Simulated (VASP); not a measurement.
**Rb3Cd: single point with LDA**

The system is Rb3Cd.

```xyz
4
Lattice="6.3125 0.0000 0.0000 0.0000 6.3125 0.0000 0.0000 0.0000 6.3125" Properties=species:S:1:pos:R:3 pbc="T T T"
Rb    0.0000    3.1563    3.1563
Rb    3.1563    0.0000    3.1563
Rb    3.1563    3.1563    0.0000
Cd    0.0000    0.0000    0.0000
```

```json
{"Program": "VASP 6.6.1", "Task": "single point", "Functional": "LDA", "Potentials or basis": "VASP PAW LDA potentials, release 64 (Rb_sv, Cd)", "Cutoff": "500 eV", "k mesh": "6 × 6 × 6", "Occupations": "gaussian, width 0.05 eV", "Spin": "no spin polarisation", "Dipole correction": "no", "Further INCAR settings": "ALGO = Normal; EDIFF = 1e-06; NBANDS = 28"}
```

- Pressure: -0.8 GPa
- Band gap on the k mesh: zero (an odd number of electrons rules out a gap without spin polarisation)

Levels at points of the mesh, in eV from the Fermi level:
```tsv
k point	band 17	band 18	band 19	band 20	band 21	band 22
(0.00, 0.00, 0.00)	-8.72	-3.80	-0.79	1.07	1.07	1.07
(0.50, 0.00, 0.00)	-8.72	-3.39	-1.44	0.74	0.86	0.86
(0.50, 0.50, 0.00)	-8.72	-3.20	-0.61	-0.61	-0.03	0.85
(0.50, 0.50, 0.50)	-8.72	-3.19	0.29	0.29	0.29	0.44
```

Wall time 3.5 min on 1 thread of Intel Xeon 8481C, with other jobs on the host, peak memory 0.32 GiB.
